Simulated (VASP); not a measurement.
# GaSiGeP in VASP: single point with PBE+D3(BJ)

Aim: the single point of GaSiGeP with PBE+D3(BJ).

Everything below comes from runs of VASP 6.6.1. Logs are shortened: lines on timing, memory, paths and dates and some standing lists are left out, and cuts for length are marked.

### 1 The cell of the first run

The cell holds a slab with vacuum, 4 atoms: a = 3.901 Å, b = 3.901 Å, c = 18.485 Å, α = 90.00°, β = 90.00°, γ = 120.00°.

### 2 Single point, PBE+D3(BJ), collinear spin

Input file INCAR:

```
  PREC = Accurate
  ENCUT = 410
  EDIFF = 1E-6
  ISMEAR = 0
  SIGMA = 0.1
  LREAL = F
  LASPH = T
  NELM = 200
  ALGO = Normal
  ISIF = 2
  LWAVE = F
  LCHARG = T
  ISPIN = 2
  MAGMOM = 0.5 2 4 1
  LORBIT = 11
  LDIPOL = T
  IDIPOL = 3
  DIPOL = 0.5 0.5 0.385
  GGA = PE
  IVDW = 12
  LELF = T
  LVHAR = T
  LVACPOTAV = T
  NBANDS = 30
  GGA_COMPAT = F
  NELMDL = -8
```

Input file KPOINTS:

```
Automatic mesh
0
Gamma
  9 9 1
```

Input file POSCAR:

```
GaSiGeP
1.0
    3.9009294053      0.0000000000      0.0000000000
   -1.9504647027      3.3783039634      0.0000000000
    0.0000000000      0.0000000000     18.4848146972
Ga P Si Ge
1 1 1 1
Direct
    0.3333333333      0.6666666667      0.2649096005
    0.6666666667      0.3333333333      0.2434430679
    1.0000000000      0.5000000000      0.5320483250
    0.6666666667      0.8333333333      0.5002378995
```

Potentials or basis: VASP PAW PBE potentials, release 64 (Ga_d, P, Si, Ge_d).

The run is started by

```
> cat potpaw_PBE.64/Ga_d/POTCAR potpaw_PBE.64/P/POTCAR potpaw_PBE.64/Si/POTCAR potpaw_PBE.64/Ge_d/POTCAR > POTCAR
> mpirun -np 1 vasp_std > vasp.out
```

OUTCAR:

```text
PREC = Accurate
   ENCUT = 410
   EDIFF = 1E-6
   ISMEAR = 0
   LREAL = F
   LASPH = T
   NELM = 200
   ISIF = 2
   ISPIN = 2
   LORBIT = 11
   GGA = PE
   IVDW = 12
   NELMDL = -8
 IVDW          = 12

 ion  position               nearest neighbor table
   1  0.333  0.667  0.265-   2 2.29   2 2.29   2 2.29
   2  0.667  0.333  0.243-   1 2.29   1 2.29   1 2.29
   3  0.000  0.500  0.532-   4 2.33   4 2.33   4 2.33
   4  0.667  0.833  0.500-   3 2.33   3 2.33   3 2.33

  LATTYP: Found a hexagonal cell.
 ALAT       =     3.9009294053
 C/A-ratio  =     4.7385668328

  Lattice vectors:

 A1 = (   3.9009294053,   0.0000000000,   0.0000000000)
 A2 = (  -1.9504647027,   3.3783039634,   0.0000000000)
 A3 = (   0.0000000000,   0.0000000000,  18.4848146972)

Analysis of symmetry for initial positions (statically):
=====================================================================
 Subroutine PRICEL returns:
 Original cell was already a primitive cell.

 Routine SETGRP: Setting up the symmetry group for a
 hexagonal supercell.

 Subroutine GETGRP returns: Found  2 space group operations
 (whereof  2 operations were pure point group operations)
 out of a pool of 24 trial point group operations.

The static configuration has the point symmetry C_1h.

Analysis of symmetry for dynamics (positions and initial velocities):
=====================================================================
 Subroutine PRICEL returns:
 Original cell was already a primitive cell.

 Routine SETGRP: Setting up the symmetry group for a
 hexagonal supercell.

 Subroutine GETGRP returns: Found  2 space group operations
 (whereof  2 operations were pure point group operations)
 out of a pool of 24 trial point group operations.

The dynamic configuration has the point symmetry C_1h.

Analysis of structural, dynamic, and magnetic symmetry:
=====================================================================
 Subroutine PRICEL returns:
 Original cell was already a primitive cell.

 Routine SETGRP: Setting up the symmetry group for a
 hexagonal supercell.

 Subroutine GETGRP returns: Found  2 space group operations
 (whereof  2 operations were pure point group operations)
 out of a pool of 24 trial point group operations.

The overall configuration has the point symmetry C_1h.

 Subroutine INISYM returns: Found  2 space group operations
 (whereof  2 operations are pure point group operations),
 and found     1 'primitive' translations

----------------------------------------------------------------------------------------

                                     Primitive cell

  volume of cell :     243.6026

  direct lattice vectors                    reciprocal lattice vectors
     3.900929405  0.000000000  0.000000000     0.256349166  0.148003260  0.000000000
    -1.950464703  3.378303963  0.000000000     0.000000000  0.296006520  0.000000000
     0.000000000  0.000000000 18.484814697     0.000000000  0.000000000  0.054098460

  length of vectors
     3.900929405  3.900929405 18.484814697     0.296006520  0.296006520  0.054098460

  position of ions in fractional coordinates (direct lattice)
     0.333333333  0.666666667  0.264909600
     0.666666667  0.333333333  0.243443068
     0.000000000  0.500000000  0.532048325
     0.666666667  0.833333333  0.500237900

  ion indices of the primitive-cell ions
   primitive index   ion index
                 1           1
                 2           2
                 3           3
                 4           4

----------------------------------------------------------------------------------------

 KPOINTS: Automatic mesh

Automatic generation of k-mesh.
 Grid dimensions read from file:
 generate k-points for:    9    9    1

 Generating k-lattice:

  Cartesian coordinates                     Fractional coordinates (reciprocal lattice)
     0.028483241  0.016444807  0.000000000     0.111111111  0.000000000  0.000000000
     0.000000000  0.032889613  0.000000000     0.000000000  0.111111111  0.000000000
     0.000000000  0.000000000  0.054098460     0.000000000  0.000000000  1.000000000

  Length of vectors
     0.032889613  0.032889613  0.054098460

  Shift w.r.t. Gamma in fractional coordinates (k-lattice)
     0.000000000  0.000000000  0.000000000

 Subroutine IBZKPT returns following result:
 ===========================================

 Found     25 irreducible k-points:

 Following reciprocal coordinates:
            Coordinates               Weight
  0.000000  0.000000  0.000000      1.000000
  0.111111  0.000000  0.000000      2.000000
  0.000000  0.111111  0.000000      4.000000
  0.222222  0.000000  0.000000      2.000000
  0.000000  0.222222  0.000000      4.000000
  0.333333  0.000000  0.000000      2.000000
[... 16 lines left out ...]
 -0.222222 -0.444444  0.000000      4.000000
  0.444444  0.333333  0.000000      4.000000
   k-points           NKPTS =     25   k-points in BZ     NKDIM =     25   number of bands    NBANDS=     30
   number of dos      NEDOS =    301   number of ions     NIONS =      4
   total plane-waves  NPLWV =  98784
   dimension x,y,z NGX =    28 NGY =   28 NGZ =  126
   dimension x,y,z NGXF=    56 NGYF=   56 NGZF=  252
   ions per type =               1   1   1   1
   NGX,Y,Z   is equivalent  to a cutoff of  11.93, 11.93, 11.33 a.u.
   NGXF,Y,Z  is equivalent  to a cutoff of  23.87, 23.87, 22.66 a.u.
 SYSTEM =  unknown system
   PREC   = accura    normal or accurate (medium, high low for compatibility)
   ISTART =      0    job   : 0-new  1-cont  2-samecut
   ICHARG =      2    charge: 1-file 2-atom 10-const
   ISPIN  =      2    spin polarized calculation?
   LNONCOLLINEAR =      F non collinear calculations
   LSORBIT =      F    spin-orbit coupling
   LASPH  =      T    aspherical Exc in radial PAW
   ENCUT  =  410.0 eV  30.13 Ry    5.49 a.u.   6.44  6.44 30.52*2*pi/ulx,y,z
   NELM   =    200;   NELMIN=  2; NELMDL= -8     # of ELM steps
   EDIFF  = 0.1E-05   stopping-criterion for ELM
   LREAL  =      F    real-space projection
   EDIFFG = 0.1E-04   stopping-criterion for IOM
   NSW    =      0    number of steps for IOM
   IBRION =     -1    ionic relax: 0-MD 1-quasi-New 2-CG
   NFREE  =      0    steps in history (QN), initial steepest desc. (CG)
   ISIF   =      2    stress and relaxation
   ISYM   =      2    0-nonsym 1-usesym 2-fastsym
   POTIM  = 0.5000    time-step for ionic-motion
   TEBEG  =    0.0;   TEEND  =   0.0 temperature during run
   PSTRESS=    0.0 pullay stress
   NELECT =      36.0000    total number of electrons
   NUPDOWN=      -1.0000    fix difference up-down
   EMIN   =  10.00;   EMAX   =-10.00  energy-range for DOS
   EFERMI =   0.00;   METHOD = LEGACY
   ISMEAR =     0;   SIGMA  =   0.10  broadening in eV -4-tet -1-fermi 0-gaus
   EFERMI_NEDOS =   21; number of points for ismear=-14 and -15
   IALGO  =     38    algorithm
   IMIX   =      4    mixing-type and parameters
     AMIX     =   0.40;   BMIX     =  1.00
     AMIX_MAG =   1.60;   BMIX_MAG =  1.00
  volume/ion in A,a.u.               =      60.90       410.98
  Fermi-wavevector in a.u.,A,eV,Ry     =   0.865529  1.635613 10.192678  0.749141
  Thomas-Fermi vector in A             =   1.983786
   LORBIT       =     11    0 simple, 1 ext, 2 COOP (PROOUT), +10 PAW based schemes
   GGA     = PE    functional components
   LHFCALC =     F    Hartree Fock is set to
   AEXX    =    0.0000 exact exchange contribution
   IVDW    =    12    specifies the selected vdW correction
   LEPSILON=     F    determine dielectric tensor
   LRPA    =     F    only Hartree local field effects (RPA)
 spin polarized calculation
 Gauss-broadening in eV      SIGMA  =   0.10
  energy-cutoff  :      410.00
  volume of cell :      243.60
 maximum number of plane-waves:      4639
 NGX is ok and might be reduce to    28
   NGX = 13   NGY = 13   NGZ = 61

 dipolmoment           0.000000      0.000000      0.000065 electrons x Angstroem

 number of electron      35.9999987 magnetization      -0.0015472

 number of electron      35.9999987 magnetization       0.0008860

 dipolmoment           0.000000      0.000000     -0.052627 electrons x Angstroem

 Free energy of the ion-electron system (eV)
  ---------------------------------------------------
  ext. energy  EPLUGINS =         0.00000000
  ---------------------------------------------------
  free energy    TOTEN  =       -17.03852265 eV

  energy without entropy =      -17.03607438  energy(sigma->0) =      -17.03729852

 E-fermi :  -1.5194     XC(G=0):  -4.3397

 val. band max:       -1.5549324599   @ k =   0.3333   0.3333   0.0000
 cond. band min:      -1.4839465303   @ k =   0.3333   0.3333   0.0000
 fundamental gap:      0.0709859295
 Fermi energy:        -1.5193697463

 spin component 1

 k-point     1 :       0.0000    0.0000    0.0000
  band No.  band energies     occupation
      1     -25.8826      1.00000
      2     -25.8508      1.00000
      3     -25.8506      1.00000
      4     -25.8072      1.00000
      5     -25.8067      1.00000
      6     -16.4696      1.00000
[... 781 lines left out ...]
     29       6.2043      0.00000
     30       6.5300      0.00000

 [... further k-points ...]

 spin component 2

 k-point     1 :       0.0000    0.0000    0.0000
  band No.  band energies     occupation
      1     -25.8825      1.00000
      2     -25.8508      1.00000
      3     -25.8506      1.00000
      4     -25.8072      1.00000
      5     -25.8067      1.00000
      6     -16.4696      1.00000
[... 781 lines left out ...]
     29       6.2113      0.00000
     30       6.5564      0.00000

 [... further k-points ...]

------------------------ aborting loop because EDIFF is reached ----------------------------------------

 Edisp (eV)   -0.73377

 E8    (eV) :    -0.3216

  FORCE on cell =-STRESS in cart. coord.  units (eV):
  Direction    XX          YY          ZZ          XY          YZ          ZX
  --------------------------------------------------------------------------------------
  -------------------------------------------------------------------------------------
  Total      -0.29105    -0.25867    -0.64770    -0.02804     0.02482     0.04299
  in kB      -1.91422    -1.70130    -4.25993    -0.18440     0.16324     0.28274
  external pressure =       -2.63 kB  Pullay stress =        0.00 kB

 VOLUME and BASIS-vectors are now :
 -----------------------------------------------------------------------------
  energy-cutoff  :      410.00
  volume of cell :      243.60
      direct lattice vectors                 reciprocal lattice vectors
     3.900929405  0.000000000  0.000000000     0.256349166  0.148003260  0.000000000
    -1.950464703  3.378303963  0.000000000     0.000000000  0.296006520  0.000000000
     0.000000000  0.000000000 18.484814697     0.000000000  0.000000000  0.054098460

 POSITION                                       TOTAL-FORCE (eV/Angst)
 -----------------------------------------------------------------------------------
     -0.00000      2.25220      4.89680         0.006662      0.003846      0.065874
      1.95046      1.12610      4.50000        -0.012115     -0.006995      0.049346
     -0.97523      1.68915      9.83481         0.024494      0.014141     -0.004801
      0.97523      2.81525      9.24680        -0.019040     -0.010993     -0.110419
 -----------------------------------------------------------------------------------
    total drift:                                0.000021      0.000018      0.000107

  FREE ENERGIE OF THE ION-ELECTRON SYSTEM (eV)
  ---------------------------------------------------
  free  energy   TOTEN  =       -17.7722975751 eV

  energy  without entropy=      -17.7698492985  energy(sigma->0) =      -17.77107344

 vacuum level on the upper side and lower side of the slab         3.071         3.794

 total charge

# of ion       s       p       d       tot
------------------------------------------
    1        0.904   0.781   9.994  11.679
    2        1.030   1.495   0.000   2.525
    3        0.798   0.852   0.000   1.651
    4        1.154   1.263  10.015  12.432
--------------------------------------------------
tot          3.887   4.391  20.009  28.287

 magnetization (x)

# of ion       s       p       d       tot
------------------------------------------
    1       -0.000   0.000  -0.000   0.000
    2       -0.000  -0.000   0.000  -0.000
    3        0.000   0.000   0.000   0.000
    4        0.000  -0.000   0.000  -0.000
--------------------------------------------------
tot          0.000   0.000   0.000   0.000
```

It took 35 min on 1 thread of Intel Xeon 8259CL, shared host; peak memory 0.54 GiB.

What came out:

| Quantity | Value |
| --- | --- |
| Free energy | -17.7723 eV |
| Largest force | 0.113 eV/Å |
| Band gap on the k mesh | 0.07 eV |
| Net moment | 0.00 μB per cell |
| Valence electrons inside the program's atomic spheres | Ga 11.68; P 2.52; Si 1.65; Ge 12.43 |
| Dispersion energy per atom | -0.183 eV |

Forces in eV/Å, atoms in the order of the input:
```
Ga   0.007  0.004  0.066
P   -0.012 -0.007  0.049
Si   0.024  0.014 -0.005
Ge  -0.019 -0.011 -0.110
```

Levels at points of the mesh, in eV from the valence-band top:
Spin up:
| k point | band 16 | band 17 | band 18 | band 19 | band 20 | band 21 |
| --- | --- | --- | --- | --- | --- | --- |
| (0.00, 0.00, 0.00) | -0.84 | -0.72 | -0.72 | 1.25 | 1.47 | 2.46 |
Spin down:
| k point | band 15 | band 16 | band 17 | band 18 | band 19 | band 20 | band 21 | band 22 |
| --- | --- | --- | --- | --- | --- | --- | --- | --- |
| (0.00, 0.00, 0.00) | -0.84 | -0.84 | -0.72 | -0.72 | 1.25 | 1.47 | 2.46 | 3.62 |

Caveat: semilocal functionals underestimate gaps, and a narrow one can read as zero.
